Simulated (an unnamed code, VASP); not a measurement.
# ScCu in VASP and in the unnamed code

The input INCAR:

```
PREC     = Accurate       # precision mode
ENCUT    = 520            # plane-wave cutoff, eV
EDIFF    = 1E-8           # SCF threshold, eV
ISMEAR   = -1             # smearing method
SIGMA    = 0.05           # smearing width, eV
LREAL    = F              # projectors in reciprocal space
LASPH    = T              # aspherical terms in the spheres
NELM     = 100            # most SCF steps
ALGO     = Normal         # electronic algorithm
ISIF     = 2              # what is computed and relaxed
LWAVE    = F              # write WAVECAR
LCHARG   = F              # write CHGCAR
LEFG     = T            
NBANDS   = 18             # bands
```

The input KPOINTS:

```
Automatic mesh
0
Gamma
  11 11 11
```

POSCAR

```
ScCu
1.0
    3.2885600000      0.0000000000      0.0000000000
    0.0000000000      3.2885600000      0.0000000000
    0.0000000000      0.0000000000      3.2560000000
Sc Cu
1 1
Direct
    0.5000000000      0.5000000000      0.5000000000
    0.0000000000      0.0000000000      0.0000000000
```

Input for the unnamed code:

```yaml
crystal:
  lattice:
    - [3.28856, 0.0, 0.0]
    - [0.0, 3.28856, 0.0]
    - [0.0, 0.0, 3.256]
  atoms:
    - { symbol: Sc, position: [0.5, 0.5, 0.5] }
    - { symbol: Cu, position: [0.0, 0.0, 0.0] }
kpoints:
  mp_grid: { grid: [11, 11, 11] }
scf:
  occupations: { method: fermi_dirac, width: 0.05 }
hamiltonian:
  xc: lda
  pseudopotentials: { kind: all_electron, datasets: crystal }
output:
  forces: true
  stress: true
  eigenvalues: true
  efg: { contact_densities: true }
```

Change from the starting cell: equal xx and yy strain of +1 %, crystal datasets.

Alike in both runs: task electric field gradients; functional LDA; k mesh 11 × 11 × 11; occupations fermi-dirac, width 0.05 eV; no spin polarisation.

|  | VASP | unnamed code |
| --- | --- | --- |
| version | VASP 6.6.1 | unnamed code |
| potentials or method | VASP PAW LDA potentials, release 64 (Sc_sv, Cu), cutoff 520 eV | all-electron PAW with datasets made for the crystal, scalar-relativistic |

VASP gave:

| Quantity | Value |
| --- | --- |
| pressure (GPa) | -8.6 |
| traceless stress, the component that is largest in VASP (GPa) | 0.24 |
| size of Vzz on the site where it differs most (V/Å²) | 0.6 |

**Question.** Estimate the unnamed code's values.

**Answer.** Pressure (GPa): -9.0; traceless stress, the component that is largest in VASP (GPa): 0.25; size of Vzz on the site where it differs most (V/Å²): 0.5.

LDA's correlation is that of Perdew and Zunger in VASP and of Perdew and Wang (1992) in the unnamed code. The unnamed code ran all-electron here, and VASP with PAW potentials.

Cost of the runs:

|  | VASP | unnamed code |
| --- | --- | --- |
| wall time | not given | 14 s |
| run on | 1 core | 1 thread |
| processor | virtual AMD Turin | Intel Xeon Platinum 8488C (Sapphire Rapids) |
| launch command | `mpirun -np 1 vasp_std > vasp.out` | `dft run input.yaml --threads 1 --pin off --max-ram 3072MiB --backend cpu --events-out ev --progress --plain --runs-dir out` |

Each time is that of a single run on a host shared with other jobs, which can slow it. A time includes anything else that the run computed. The unnamed code was a development build. These times show the scale of the cost.
